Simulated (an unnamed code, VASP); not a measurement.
**Two plane-wave programs on SiGe**

File INCAR:

```
PREC = Accurate ; ENCUT = 520
EDIFF = 1E-6 ; ISMEAR = 0
SIGMA = 0.03 ; LREAL = F
LASPH = T ; NELM = 80
ALGO = Normal ; ISIF = 2
LWAVE = F ; LCHARG = F
NBANDS = 26
```

The input KPOINTS:

```
Automatic mesh
0
Gamma
  12 12 6
```

POSCAR

```
SiGe
1.0
    3.7634436583      0.0000000000      0.0000000000
   -1.8817218292      3.2592378138      0.0000000000
    0.0000000000      0.0000000000      6.2194898057
Si Ge
2 2
Direct
    0.6666666667      0.3333333333      0.8745031008
    0.3333333333      0.6666666667      0.3745031008
    0.6666666667      0.3333333333      0.5004958992
    0.3333333333      0.6666666667      0.0004958992
```

Input for the unnamed code:

```yaml
crystal:
  lattice:
    - [3.7634436583, 0.0, 0.0]
    - [-1.8817218292, 3.2592378138, 0.0]
    - [0.0, 0.0, 6.2194898057]
  atoms:
    - { symbol: Si, position: [0.6666666667, 0.3333333333, 0.8745031008] }
    - { symbol: Si, position: [0.3333333333, 0.6666666667, 0.3745031008] }
    - { symbol: Ge, position: [0.6666666667, 0.3333333333, 0.5004958992] }
    - { symbol: Ge, position: [0.3333333333, 0.6666666667, 0.0004958992] }
basis:
  ecutwfc: 420
kpoints:
  mp_grid: { grid: [12, 12, 6] }
hamiltonian:
  xc: lda
  pseudopotentials: { kind: paw, paw: { folder: soft_1 } }
scf:
  occupations: { method: gaussian, width: 0.03 }
output:
  forces: true
  stress: true
  eigenvalues: true
```

Alike in both runs: task single point; functional LDA; k mesh 12 × 12 × 6; occupations gaussian, width 0.03 eV; no spin polarisation.

|  | VASP | unnamed code |
| --- | --- | --- |
| version | VASP 6.6.1 | unnamed code |
| potentials or method | VASP PAW LDA potentials, release 64 (Si, Ge_d), cutoff 520 eV | scalar-relativistic, plane waves, PAW |
| valence electrons in the cell | 36 | 36 |

VASP gave:

| Quantity | Value |
| --- | --- |
| gap on the k mesh at the Fermi level (eV) | 0.17 |
| least direct gap on the mesh (eV) | 0.68 |
| pressure (GPa) | 8.7 |
| traceless stress, the component that is largest in VASP (GPa) | 0.06 |
| rms of the force components (eV/Å) | 0.023 |

Question: Estimate the unnamed code's values.

Answer: gap on the k mesh at the Fermi level (eV): 0.17; least direct gap on the mesh (eV): 0.67; pressure (GPa): 8.6; traceless stress, the component that is largest in VASP (GPa): 0.06; rms of the force components (eV/Å): 0.023.

LDA's correlation is that of Perdew and Zunger in VASP and of Perdew and Wang (1992) in the unnamed code. Atom by atom the forces differ by 0.000 eV/Å (rms over components).

Cost of the runs:

- unnamed code: 27 s of wall time on 1 thread of an Arm Neoverse N1, started by `dft run input.yaml --threads 1 --pin off --max-ram 2048MiB --backend cpu --events-out ev --progress --plain --runs-dir out`.

Each time is that of a single run on a shared host, so it is rough. A run may also have computed things that aren't shown. The unnamed code was a development build.
